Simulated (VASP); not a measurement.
Rh: single point with PBEsol

Rh:

```
Rh
1.0
     2.73098    0.00000    0.00000
    -1.36549    2.36510    0.00000
     0.00000    0.00000    4.42849
Rh
2
Direct
  0.66667 0.33333 0.75000
  0.33333 0.66667 0.25000
```

This isn't the form of Rh at room conditions, which is fcc.

```
Program             : VASP 6.6.1
Task                : single point
Functional          : PBEsol
Potentials or basis : VASP PAW PBE potentials, release 64 (Rh_pv)
Cutoff              : 500 eV
k mesh              : 12 × 12 × 7
Occupations         : fermi-dirac, width 0.05 eV
Spin                : no spin polarisation
```

```json
{"Pressure": "-13.8 GPa", "Band gap on the k mesh": "zero (bands 15 and 16 overlap by 2.27 eV)"}
```

Stress tensor (GPa, compression positive):
```
-13.57   0.00   0.00
  0.00 -13.57   0.00
  0.00   0.00 -14.14
```

Levels at points of the mesh, in eV from the Fermi level:
```
           k point  band 11  band 12  band 13  band 14  band 15  band 16  band 17  band 18  band 19  band 20
(0.00, 0.00, 0.00)    -2.88    -2.39    -2.39    -1.80    -1.80     0.12     0.12     0.65     8.14    15.82
(0.50, 0.00, 0.00)    -2.59    -2.15    -2.08     0.40     0.57     0.68     2.88     4.90     9.97    10.42
```

It took 24 s on 1 thread of Intel Xeon 8481C, on a shared host, peak memory 0.16 GiB.

Caveat: the cell stands under tension; the PAW data sets were made with another functional, which shifts forces and pressure a little.
